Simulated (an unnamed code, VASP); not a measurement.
**Sn in VASP and in the unnamed code**

```xyz
4
Lattice="3.2813 0.0000 0.0000 -1.6407 2.8417 0.0000 0.0000 0.0000 10.8312" Properties=species:S:1:pos:R:3 pbc="T T T"
Sn    0.0000    0.0000   10.8312
Sn    0.0000    0.0000    5.4156
Sn    0.0000    1.8945    2.7078
Sn    1.6407    0.9472    8.1234
```

Alike in both runs: task single point; functional RPBE; k mesh 12 × 12 × 4; occupations fermi-dirac, width 0.1 eV; no spin polarisation.

|  | VASP | unnamed code |
| --- | --- | --- |
| version | VASP 6.6.1 | unnamed code |
| potentials or method | VASP PAW PBE potentials, release 64 (Sn_d) | plane waves (420 eV) with PAW, scalar-relativistic |
| plane-wave cutoff (eV) | 520 | 420 |
| valence electrons in the cell | 56 | 56 |

|  | VASP | unnamed code | unnamed code less VASP |
| --- | --- | --- | --- |
| pressure (GPa) | 7.5 | 7.6 | +0.07 |
| traceless stress, the component that is largest in VASP (GPa) | -0.28 | -0.27 | +0.005 |

VASP's potentials were made for PBE, not for RPBE.
